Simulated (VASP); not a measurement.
Input of a VASP 6.6.1 run:

The input INCAR:

```
PREC = Accurate
ENCUT = 520
EDIFF = 1E-6
ISMEAR = 0
SIGMA = 0.01
LREAL = False
LASPH = True
NELM = 100
ALGO = Normal
ISIF = 2
LWAVE = False
LCHARG = True
LDIPOL = True
IDIPOL = 3
DIPOL = 0.5 0.5 0.294
GGA = CA
LELF = True
LVHAR = True
LVACPOTAV = True
NBANDS = 19
```

KPOINTS

```
regular mesh
0
Gamma
  6 6 1
```

POSCAR

```
SrCl2
1.0
    4.4315685284      0.0000000000      0.0000000000
   -2.2157842642      3.8378509242      0.0000000000
    0.0000000000      0.0000000000     30.6433977160
Sr Cl
1 2
Direct
    0.0000000000      0.0000000000      0.2937011125
    0.3333333333      0.6666666667      0.3391454334
    0.6666666667      0.3333333333      0.2482567916
```

Potentials or basis: VASP PAW LDA potentials, release 64 (Sr_sv, Cl).

Command:

```console
$ cat potpaw_LDA.64/Sr_sv/POTCAR potpaw_LDA.64/Cl/POTCAR > POTCAR
$ mpirun -np 1 vasp_std > vasp.out
```

Predict the band gap on the k mesh.

5.52 eV, indirect (least direct gap 5.62 eV).

What does it give for the largest force?

0.297 eV/Å.

Forces on the atoms (eV/Å):
```
Sr   0.000  0.000  0.000
Cl   0.000  0.000 -0.297
Cl   0.000  0.000  0.297
```

Cost: the LDA single point behind this (3 atoms in its input) took 83 s (wall time) on one MPI rank of Intel Xeon 6975P-C (Granite Rapids). The host was shared with other jobs, which can slow a run.
